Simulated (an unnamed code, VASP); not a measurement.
## Two plane-wave programs on TiCo2

INCAR

```
ALGO = All
EDIFF = 1E-6
ENCUT = 550
GGA = PS
GGA_COMPAT = False
ISEARCH = 1
ISIF = 2
ISMEAR = 0
ISPIN = 2
KPAR = 4
LASPH = True
LCHARG = True
LMAXMIX = 4
LORBIT = 11
LREAL = False
LVHAR = True
LWAVE = False
MAGMOM = -0.31 -0.31 0.82 0.82 0.82 0.82
NBANDS = 43
NELM = 300
PREC = Accurate
SIGMA = 0.1
```

File KPOINTS:

```
k-points
0
Gamma
  6 6 6
```

File POSCAR:

```
TiCo2
1.0
    0.0000000000      3.3520000000      3.3520000000
    3.3520000000      0.0000000000      3.3520000000
    3.3520000000      3.3520000000      0.0000000000
Ti Co
2 4
Direct
    0.5000000000      0.5000000000      0.5000000000
    0.7500000000      0.7500000000      0.7500000000
    0.1250000000      0.1250000000      0.1250000000
    0.6250000000      0.1250000000      0.1250000000
    0.1250000000      0.1250000000      0.6250000000
    0.1250000000      0.6250000000      0.1250000000
```

Input for the unnamed code:

```yaml
crystal:
  lattice:
    - [0.0, 3.352, 3.352]
    - [3.352, 0.0, 3.352]
    - [3.352, 3.352, 0.0]
  atoms:
    - { symbol: Ti, position: [0.5, 0.5, 0.5], spin: -0.31 }
    - { symbol: Ti, position: [0.75, 0.75, 0.75], spin: -0.31 }
    - { symbol: Co, position: [0.125, 0.125, 0.125], spin: 0.82 }
    - { symbol: Co, position: [0.625, 0.125, 0.125], spin: 0.82 }
    - { symbol: Co, position: [0.125, 0.125, 0.625], spin: 0.82 }
    - { symbol: Co, position: [0.125, 0.625, 0.125], spin: 0.82 }
basis:
  ecutwfc: 420
kpoints:
  mp_grid: { grid: [6, 6, 6] }
hamiltonian:
  xc: pbesol
scf:
  occupations: { method: gaussian, width: 0.1 }
output:
  forces: true
  stress: true
  eigenvalues: true
  populations: true
magnetization:
  spin_polarized: true
```

Alike in both runs: task single point; functional PBEsol; k mesh 6 × 6 × 6; occupations gaussian, width 0.1 eV; collinear spin.

|  | VASP | unnamed code |
| --- | --- | --- |
| version | VASP 6.6.1 | unnamed code |
| potentials or method | VASP PAW PBE potentials, release 64 (Ti_sv, Co) | scalar-relativistic, plane waves, PAW |
| plane-wave cutoff (eV) | 550 | 420 |
| valence electrons in the cell | 60 | 92 |

The unnamed code gave:

- gap on the k mesh at the Fermi level (eV): none
- pressure (GPa): -11.5
- net moment per atom (μB): 0.38
- size of the moment on the site where the two differ most (μB): 0.78

Q: Estimate VASP's values.

A: gap on the k mesh at the Fermi level (eV): none; pressure (GPa): -12.1; net moment per atom (μB): 0.36; size of the moment on the site where the two differ most (μB): 0.73.

VASP's potentials were made for PBE, not for PBEsol. Site moments also hang on the region over which each program counts them. A gap of «none» marks a metal or a gap that the smearing closes. VASP's potentials hold 60 valence electrons a cell and the unnamed code's 92, so a difference there can come from the potentials and not from the codes.

How long it took:

- unnamed code: 14 s of wall time on 1 thread of an Intel Xeon Platinum 8375C (Ice Lake), started by `dft run input.yaml --threads 1 --pin off --max-ram 2560MiB --backend cpu --events-out ev --progress --plain --runs-dir out`.

Each run was timed once on a shared host, so it is rough. A run may also have computed things that aren't shown. The unnamed code was a development build. These times show the scale of the cost.
